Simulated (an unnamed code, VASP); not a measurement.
Si in VASP and in the unnamed code

The input INCAR:

```
SYSTEM = Si
PREC = Accurate
ENCUT = 520
EDIFF = 1E-6
ISMEAR = 0
SIGMA = 0.02
LREAL = .FALSE.
LASPH = .TRUE.
NELM = 80
ALGO = Normal
ISIF = 2
LWAVE = .FALSE.
LCHARG = .FALSE.
GGA = PE
IBRION = 2
NSW = 60
EDIFFG = -0.002
```

KPOINTS

```
regular mesh
0
G
  9 9 6
  0 0 0
```

Contents of POSCAR:

```
Si
1.0
    3.8705962637      0.0000000000      0.0000000000
   -1.9352981318      3.3520346921      0.0000000000
    0.0000000000      0.0000000000      6.3456006828
Si
4
Direct
    0.3333333333      0.6666666667     -0.0000722470
    0.6666666667      0.3333333333      0.4999277530
    0.3333333333      0.6666666667      0.3740722470
    0.6666666667      0.3333333333      0.8740722470
```

Input for the unnamed code:

```yaml
crystal:
  lattice:
    - [3.8705962637, 0.0, 0.0]
    - [-1.9352981318, 3.3520346921, 0.0]
    - [0.0, 0.0, 6.3456006828]
  atoms:
    - { symbol: Si, position: [0.3333333333, 0.6666666667, -7.2247e-05] }
    - { symbol: Si, position: [0.6666666667, 0.3333333333, 0.499927753] }
    - { symbol: Si, position: [0.3333333333, 0.6666666667, 0.374072247] }
    - { symbol: Si, position: [0.6666666667, 0.3333333333, 0.874072247] }
basis:
  ecutwfc: 420
kpoints:
  mp_grid: { grid: [9, 9, 6] }
hamiltonian:
  xc: pbe
  pseudopotentials: { kind: paw, paw: { folder: soft_1 } }
scf:
  occupations: { method: gaussian, width: 0.02 }
output:
  forces: true
  stress: true
  eigenvalues: true
relax:
  adjacent_minimum: "off"
  f_tol: 0.002
  max_steps: 40
```

Change from the starting cell: strained cell.

Alike in both runs: task relaxation of the atoms; functional PBE; k mesh 9 × 9 × 6; occupations gaussian, width 0.02 eV; no spin polarisation.

|  | VASP | unnamed code |
| --- | --- | --- |
| version | VASP 6.6.1 | unnamed code |
| potentials or method | VASP PAW PBE potentials, release 64 (Si) | scalar-relativistic, plane waves, PAW |
| plane-wave cutoff (eV) | 520 | 420 |
| valence electrons in the cell | 16 | 16 |

```csv
,VASP,unnamed code,unnamed code less VASP
"gap on the k mesh at the Fermi level, each at its own relaxed structure (eV)",0.48,0.48,0.000
```

The unnamed code's warnings: stress scf threshold loose.

Cost of the runs:

- unnamed code: 2.1 s of wall time on 4 threads of an Intel Xeon Platinum 8488C (Sapphire Rapids), started by `dft run input.yaml --threads 4 --pin off --max-ram 10240MiB --backend cpu --events-out ev --progress --plain --runs-dir out`.

Each run was timed once on a host shared with other jobs, which can slow it. The unnamed code's time covers its whole relaxation, of 4 steps. The unnamed code was a development build.
